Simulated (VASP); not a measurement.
Crystal: AgBr.

```
Ag Br
1.0
     0.00000    2.89273    2.89273
     2.89273    0.00000    2.89273
     2.89273    2.89273    0.00000
Ag Br
1 1
Direct
  0.00000 0.00000 0.00000
  0.50000 0.50000 0.50000
```

Base run:

* Program: VASP 6.6.1
* Functional: PBEsol
* Potentials or basis: VASP PAW PBE potentials, release 64 (Ag, Br)
* Cutoff: 500 eV
* k mesh: 6 × 6 × 6
* Occupations: methfessel-paxton, width 0.05 eV
* Spin: no spin polarisation

Its results: band gap on the k mesh 0.51 eV (least direct gap 2.37 eV); pressure -2.6 GPa.

Question: The run is repeated on the same cell with these changes: occupations from methfessel-paxton, width 0.05 eV to gaussian, width 0.01 eV; dispersion from none to D3(BJ). What comes out?

Answer: Band gap on the k mesh 0.51 eV (least direct gap 2.37 eV); pressure -4.7 GPa.

Caveats: semilocal functionals underestimate gaps, and a narrow one can read as zero; the PAW data sets were made with another functional, which shifts forces and pressure a little; the cell stands under tension (at least some runs).

A k mesh can miss the band edges.

Wall-clock times with 2 atoms in the input: PBEsol single point, 11 s; PBEsol+D3(BJ) single point, 11 s. They ran on one MPI rank of Intel Xeon Platinum 8375C (Ice Lake). Launch command: `mpirun -np 1 vasp_std > vasp.out`. The times give a sense of scale, and aren't a controlled comparison. The hosts were shared with other jobs.
